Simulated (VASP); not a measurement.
# SnGeC in VASP: further runs

SnGeC is run at these levels: PBE+D3(BJ); tasks: single point.

All numbers are computed with VASP 6.6.1; they aren't measurements. Logs are shortened: lines on timing, memory, paths and dates and some standing lists are left out, and cuts for length are marked.

### 1 The cell of the first run

The cell holds a slab with vacuum, 3 atoms: a = 4.338 Å, b = 4.338 Å, c = 17.777 Å, α = 90.00°, β = 90.00°, γ = 120.00°.

### 2 Single point, PBE+D3(BJ), collinear spin

Contents of INCAR:

```
PREC = Accurate ; ENCUT = 520
EDIFF = 1E-6 ; ISMEAR = 0
SIGMA = 0.05 ; LREAL = False
LASPH = True ; NELM = 200
ALGO = Normal ; ISIF = 2
LWAVE = False ; LCHARG = False
ISPIN = 2 ; MAGMOM = 0 0 2
LORBIT = 11 ; LDIPOL = True
IDIPOL = 3 ; DIPOL = 0.5 0.5 0.324
GGA = PE ; IVDW = 12
NBANDS = 27 ; GGA_COMPAT = False
NELMDL = -8
```

Contents of KPOINTS:

```
Automatic mesh
0
Gamma
  6 6 1
```

Contents of POSCAR:

```
SnGeC
1.0
    4.3384064002      0.0000000000      0.0000000000
   -2.1692032001      3.7571701546      0.0000000000
    0.0000000000      0.0000000000     17.7770937328
Ge Sn C
1 1 1
Direct
    0.3333333333      0.6666666667      0.2687218622
    0.6666666667      0.3333333333      0.2250086578
    1.2222222222     -0.2222222222      0.4774173923
```

Potentials or basis: VASP PAW PBE potentials, release 64 (Ge_d, Sn_d, C).

The run is started by

```
cat potpaw_PBE.64/Ge_d/POTCAR potpaw_PBE.64/Sn_d/POTCAR potpaw_PBE.64/C/POTCAR > POTCAR
mpirun -np 1 vasp_std > vasp.out
```

OUTCAR:

```text
PREC = Accurate
   ENCUT = 520
   EDIFF = 1E-6
   ISMEAR = 0
   LREAL = False
   LASPH = True
   NELM = 200
   ISIF = 2
   ISPIN = 2
   LORBIT = 11
   GGA = PE
   IVDW = 12
   NELMDL = -8
 IVDW          = 12

 ion  position               nearest neighbor table
   1  0.333  0.667  0.269-   2 2.62   2 2.62   2 2.62
   2  0.667  0.333  0.225-   1 2.62   1 2.62   1 2.62
   3  0.222  0.778  0.477-

  LATTYP: Found a hexagonal cell.
 ALAT       =     4.3384064002
 C/A-ratio  =     4.0976091433

  Lattice vectors:

 A1 = (   4.3384064002,   0.0000000000,   0.0000000000)
 A2 = (  -2.1692032001,   3.7571701546,   0.0000000000)
 A3 = (   0.0000000000,   0.0000000000,  17.7770937328)

Analysis of symmetry for initial positions (statically):
=====================================================================
 Subroutine PRICEL returns:
 Original cell was already a primitive cell.

 Routine SETGRP: Setting up the symmetry group for a
 hexagonal supercell.

 Subroutine GETGRP returns: Found  2 space group operations
 (whereof  2 operations were pure point group operations)
 out of a pool of 24 trial point group operations.

The static configuration has the point symmetry C_1h.

Analysis of symmetry for dynamics (positions and initial velocities):
=====================================================================
 Subroutine PRICEL returns:
 Original cell was already a primitive cell.

 Routine SETGRP: Setting up the symmetry group for a
 hexagonal supercell.

 Subroutine GETGRP returns: Found  2 space group operations
 (whereof  2 operations were pure point group operations)
 out of a pool of 24 trial point group operations.

The dynamic configuration has the point symmetry C_1h.

Analysis of structural, dynamic, and magnetic symmetry:
=====================================================================
 Subroutine PRICEL returns:
 Original cell was already a primitive cell.

 Routine SETGRP: Setting up the symmetry group for a
 hexagonal supercell.

 Subroutine GETGRP returns: Found  2 space group operations
 (whereof  2 operations were pure point group operations)
 out of a pool of 24 trial point group operations.

The overall configuration has the point symmetry C_1h.

 Subroutine INISYM returns: Found  2 space group operations
 (whereof  2 operations are pure point group operations),
 and found     1 'primitive' translations

----------------------------------------------------------------------------------------

                                     Primitive cell

  volume of cell :     289.7690

  direct lattice vectors                    reciprocal lattice vectors
     4.338406400  0.000000000  0.000000000     0.230499383  0.133078881  0.000000000
    -2.169203200  3.757170155  0.000000000     0.000000000  0.266157762  0.000000000
     0.000000000  0.000000000 17.777093733     0.000000000  0.000000000  0.056252164

  length of vectors
     4.338406400  4.338406400 17.777093733     0.266157762  0.266157762  0.056252164

  position of ions in fractional coordinates (direct lattice)
     0.333333333  0.666666667  0.268721862
     0.666666667  0.333333333  0.225008658
     0.222222222  0.777777778  0.477417392

  ion indices of the primitive-cell ions
   primitive index   ion index
                 1           1
                 2           2
                 3           3

----------------------------------------------------------------------------------------

 KPOINTS: Automatic mesh

Automatic generation of k-mesh.
 Grid dimensions read from file:
 generate k-points for:    6    6    1

 Generating k-lattice:

  Cartesian coordinates                     Fractional coordinates (reciprocal lattice)
     0.038416564  0.022179814  0.000000000     0.166666667  0.000000000  0.000000000
     0.000000000  0.044359627  0.000000000     0.000000000  0.166666667  0.000000000
     0.000000000  0.000000000  0.056252164     0.000000000  0.000000000  1.000000000

  Length of vectors
     0.044359627  0.044359627  0.056252164

  Shift w.r.t. Gamma in fractional coordinates (k-lattice)
     0.000000000  0.000000000  0.000000000

 Subroutine IBZKPT returns following result:
 ===========================================

 Found     13 irreducible k-points:

 Following reciprocal coordinates:
            Coordinates               Weight
  0.000000  0.000000  0.000000      1.000000
  0.166667 -0.000000  0.000000      4.000000
 -0.166667  0.166667  0.000000      2.000000
  0.333333 -0.000000  0.000000      4.000000
 -0.333333  0.333333  0.000000      2.000000
  0.500000 -0.000000  0.000000      2.000000
  0.500000  0.500000  0.000000      1.000000
  0.166667  0.166667  0.000000      2.000000
 -0.166667  0.333333  0.000000      4.000000
  0.333333  0.166667  0.000000      4.000000
 -0.166667  0.500000  0.000000      4.000000
  0.500000  0.333333  0.000000      4.000000
  0.333333  0.333333  0.000000      2.000000
   k-points           NKPTS =     13   k-points in BZ     NKDIM =     13   number of bands    NBANDS=     27
   number of dos      NEDOS =    301   number of ions     NIONS =      3
   total plane-waves  NPLWV = 143360
   dimension x,y,z NGX =    32 NGY =   32 NGZ =  140
   dimension x,y,z NGXF=    64 NGYF=   64 NGZF=  280
   ions per type =               1   1   1
   NGX,Y,Z   is equivalent  to a cutoff of  12.26, 12.26, 13.09 a.u.
   NGXF,Y,Z  is equivalent  to a cutoff of  24.52, 24.52, 26.18 a.u.
 SYSTEM =  unknown system
   PREC   = accura    normal or accurate (medium, high low for compatibility)
   ISTART =      0    job   : 0-new  1-cont  2-samecut
   ICHARG =      2    charge: 1-file 2-atom 10-const
   ISPIN  =      2    spin polarized calculation?
   LNONCOLLINEAR =      F non collinear calculations
   LSORBIT =      F    spin-orbit coupling
   LASPH  =      T    aspherical Exc in radial PAW
   ENCUT  =  520.0 eV  38.22 Ry    6.18 a.u.   8.07  8.07 33.05*2*pi/ulx,y,z
   NELM   =    200;   NELMIN=  2; NELMDL= -8     # of ELM steps
   EDIFF  = 0.1E-05   stopping-criterion for ELM
   LREAL  =      F    real-space projection
   EDIFFG = 0.1E-04   stopping-criterion for IOM
   NSW    =      0    number of steps for IOM
   IBRION =     -1    ionic relax: 0-MD 1-quasi-New 2-CG
   NFREE  =      0    steps in history (QN), initial steepest desc. (CG)
   ISIF   =      2    stress and relaxation
   ISYM   =      2    0-nonsym 1-usesym 2-fastsym
   POTIM  = 0.5000    time-step for ionic-motion
   TEBEG  =    0.0;   TEEND  =   0.0 temperature during run
   PSTRESS=    0.0 pullay stress
   NELECT =      32.0000    total number of electrons
   NUPDOWN=      -1.0000    fix difference up-down
   EMIN   =  10.00;   EMAX   =-10.00  energy-range for DOS
   EFERMI =   0.00;   METHOD = LEGACY
   ISMEAR =     0;   SIGMA  =   0.05  broadening in eV -4-tet -1-fermi 0-gaus
   EFERMI_NEDOS =   21; number of points for ismear=-14 and -15
   IALGO  =     38    algorithm
   IMIX   =      4    mixing-type and parameters
     AMIX     =   0.40;   BMIX     =  1.00
     AMIX_MAG =   1.60;   BMIX_MAG =  1.00
  volume/ion in A,a.u.               =      96.59       651.82
  Fermi-wavevector in a.u.,A,eV,Ry     =   0.785430  1.484248  8.393440  0.616900
  Thomas-Fermi vector in A             =   1.889764
   LORBIT       =     11    0 simple, 1 ext, 2 COOP (PROOUT), +10 PAW based schemes
   GGA     = PE    functional components
   LHFCALC =     F    Hartree Fock is set to
   AEXX    =    0.0000 exact exchange contribution
   IVDW    =    12    specifies the selected vdW correction
   LEPSILON=     F    determine dielectric tensor
   LRPA    =     F    only Hartree local field effects (RPA)
 spin polarized calculation
 Gauss-broadening in eV      SIGMA  =   0.05
  energy-cutoff  :      520.00
  volume of cell :      289.77
 maximum number of plane-waves:      7830
   NGX = 17   NGY = 17   NGZ = 67

 number of electron      32.0000011 magnetization       2.1186201

 dipolmoment           0.000000      0.000000      0.162190 electrons x Angstroem

 Free energy of the ion-electron system (eV)
  ---------------------------------------------------
  ext. energy  EPLUGINS =         0.00000000
  ---------------------------------------------------
  free energy    TOTEN  =        -8.95612334 eV

  energy without entropy =       -8.94909490  energy(sigma->0) =       -8.95260912

 E-fermi :  -3.0394     XC(G=0):  -3.3909

 val. band max:       -3.0471152631   @ k =   0.5000   0.3333   0.0000
 cond. band min:      -3.0153468973   @ k =  -0.1667   0.1667   0.0000
 fundamental gap:      0.0317683659
 Fermi energy:        -3.0394342085

 spin component 1

 k-point     1 :       0.0000    0.0000    0.0000
  band No.  band energies     occupation
      1     -27.2000      1.00000
      2     -27.1773      1.00000
      3     -27.1770      1.00000
      4     -27.1132      1.00000
      5     -27.1131      1.00000
      6     -24.1158      1.00000
[... 19 lines left out ...]
     26       3.8854      0.00000
     27       4.4231      0.00000
[... 336 lines left out ...]
      4     -27.1172      1.00000
      5     -27.1093      1.00000
      6     -24.0972      1.00000
[... 19 lines left out ...]
     26       4.7729      0.00000
     27       5.1079      0.00000
 Fermi energy:        -3.0394342085

 spin component 2

 k-point     1 :       0.0000    0.0000    0.0000
  band No.  band energies     occupation
      1     -27.1987      1.00000
      2     -27.1764      1.00000
      3     -27.1758      1.00000
      4     -27.1112      1.00000
      5     -27.1109      1.00000
      6     -24.1084      1.00000
[... 19 lines left out ...]
     26       4.3691      0.00000
     27       4.5629      0.00000
[... 337 lines left out ...]
      5     -27.1072      1.00000
      6     -24.0897      1.00000
[... 19 lines left out ...]
     26       4.7989      0.00000
     27       5.2301      0.00000

------------------------ aborting loop because EDIFF is reached ----------------------------------------

 vacuum level on the upper side and lower side of the slab       (xc-potential included)         0.710        -1.019

 Edisp (eV)   -0.38502

 E8    (eV) :    -0.1782

  FORCE on cell =-STRESS in cart. coord.  units (eV):
  Direction    XX          YY          ZZ          XY          YZ          ZX
  --------------------------------------------------------------------------------------
  -------------------------------------------------------------------------------------
  Total      -0.47408    -0.47106    -0.78190     0.00261    -0.05983     0.10363
  in kB      -2.62125    -2.60458    -4.32323     0.01444    -0.33081     0.57299
  external pressure =       -3.18 kB  Pullay stress =        0.00 kB

 VOLUME and BASIS-vectors are now :
 -----------------------------------------------------------------------------
  energy-cutoff  :      520.00
  volume of cell :      289.77
      direct lattice vectors                 reciprocal lattice vectors
     4.338406400  0.000000000  0.000000000     0.230499383  0.133078881  0.000000000
    -2.169203200  3.757170155  0.000000000     0.000000000  0.266157762  0.000000000
     0.000000000  0.000000000 17.777093733     0.000000000  0.000000000  0.056252164

 POSITION                                       TOTAL-FORCE (eV/Angst)
 -----------------------------------------------------------------------------------
     -0.00000      2.50478      4.77709        -0.030308      0.017498      0.200193
      2.16920      1.25239      4.00000         0.001955     -0.001129      0.003168
     -0.72307      2.92224      8.48709         0.028353     -0.016370     -0.203361
 -----------------------------------------------------------------------------------
    total drift:                               -0.000026      0.000015      0.000739

  FREE ENERGIE OF THE ION-ELECTRON SYSTEM (eV)
  ---------------------------------------------------
  free  energy   TOTEN  =        -9.3411437668 eV

  energy  without entropy=       -9.3341153286  energy(sigma->0) =       -9.33762955

 vacuum level on the upper side and lower side of the slab         3.080         1.294

 total charge

# of ion       s       p       d       tot
------------------------------------------
    1        1.203   1.080   9.989  12.272
    2        1.206   1.109   9.969  12.285
    3        1.043   0.954   0.000   1.997
--------------------------------------------------
tot          3.451   3.143  19.959  26.553

 magnetization (x)

# of ion       s       p       d       tot
------------------------------------------
    1        0.002   0.004   0.001   0.006
    2        0.003   0.018   0.000   0.022
    3        0.036   0.950   0.000   0.986
--------------------------------------------------
tot          0.041   0.972   0.001   1.014
```

It took 12 min on 1 thread of Oxide Virtual Turin-like, shared host; peak memory 0.56 GiB.

Results:

| Property | Result |
| --- | --- |
| Free energy | -9.3411 eV |
| Largest force | 0.206 eV/Å |
| Net moment | 2.12 μB per cell |
| Site moments | Ge +0.01; Sn +0.02; C +0.99 μB |
| Valence electrons inside the program's atomic spheres | Ge 12.27; Sn 12.29; C 2.00 |
| Dispersion energy per atom | -0.128 eV |

Forces in eV/Å, atoms in the order of the input:
```
Ge  -0.030  0.017  0.200
Sn   0.002 -0.001  0.003
C    0.028 -0.016 -0.203
```

Caveat: spin-orbit coupling is left out, which moves the levels of the heavy elements.

### 3 Single point, PBE+D3(BJ), collinear spin

Contents of INCAR:

```
SYSTEM = SnGeC
PREC = Accurate
ENCUT = 520
EDIFF = 1E-6
ISMEAR = 0
SIGMA = 0.05
LREAL = .False.
LASPH = .True.
NELM = 200
ALGO = Normal
ISIF = 2
LWAVE = .False.
LCHARG = .True.
ISPIN = 2
MAGMOM = 0 0 2
LORBIT = 11
LDIPOL = .True.
IDIPOL = 3
DIPOL = 0.5 0.5 0.282
GGA = PE
IVDW = 12
LELF = .True.
LVHAR = .True.
LVACPOTAV = .True.
NBANDS = 27
GGA_COMPAT = .False.
NELMDL = -8
```

Contents of KPOINTS:

```
regular mesh
0
Gamma
  6 6 1
  0 0 0
```

Changes to POSCAR since step 2:

```diff
@@ -10,2 +10,2 @@
     0.6666666667      0.3333333333      0.2250086578
-    1.2222222222     -0.2222222222      0.4774173923
+    0.4444444444      0.5555555556      0.3536626305
```

Potentials or basis: VASP PAW PBE potentials, release 64 (Ge_d, Sn_d, C).

The run is started by

```
cat potpaw_PBE.64/Ge_d/POTCAR potpaw_PBE.64/Sn_d/POTCAR potpaw_PBE.64/C/POTCAR > POTCAR
mpirun -np 1 vasp_std > vasp.out
```

Wall time 11 min (1 thread of Oxide Virtual Turin-like, shared host); peak memory 0.57 GiB.

Results (log left out):

| Item | Value |
| --- | --- |
| Free energy | -11.6984 eV |
| Largest force | 3.471 eV/Å |
| Band gap on the k mesh | 0.36 eV (least direct gap 0.64 eV) |
| Net moment | 0.00 μB per cell |
| Valence electrons inside the program's atomic spheres | Ge 12.71; Sn 12.27; C 2.18 |
| Dispersion energy per atom | -0.142 eV |

Forces in eV/Å, atoms in the order of the input:
```
Ge  -1.998  1.153 -1.841
Sn   0.037 -0.022 -0.790
C    1.960 -1.132  2.631
```

Levels at points of the mesh, in eV from the valence-band top:
Spin up:
| k point | band 13 | band 14 | band 15 | band 16 | band 17 | band 18 | band 19 | band 20 |
| --- | --- | --- | --- | --- | --- | --- | --- | --- |
| (0.00, 0.00, 0.00) | -2.50 | -1.60 | -1.22 | -0.37 | 0.76 | 1.05 | 2.51 | 3.44 |
| (0.50, 0.00, 0.00) | -6.21 | -2.44 | -1.32 | -1.09 | 0.38 | 2.28 | 2.45 | 4.11 |
| (0.50, 0.50, 0.00) | -5.18 | -2.52 | -2.11 | -0.22 | 1.15 | 1.19 | 2.24 | 5.00 |
Spin down:
```
           k point  band 14  band 15  band 16  band 17  band 18  band 19
(0.00, 0.00, 0.00)    -1.60    -1.22    -0.37     0.76     1.05     2.51
(0.50, 0.00, 0.00)    -2.44    -1.32    -1.09     0.38     2.28     2.45
(0.50, 0.50, 0.00)    -2.52    -2.11    -0.22     1.15     1.19     2.24
```

Caveat: spin-orbit coupling is left out, which moves the levels of the heavy elements.

(Part 1 of 2 ends here.)

The gap in the log of VASP goes by the Fermi energy; the results here count the filled bands.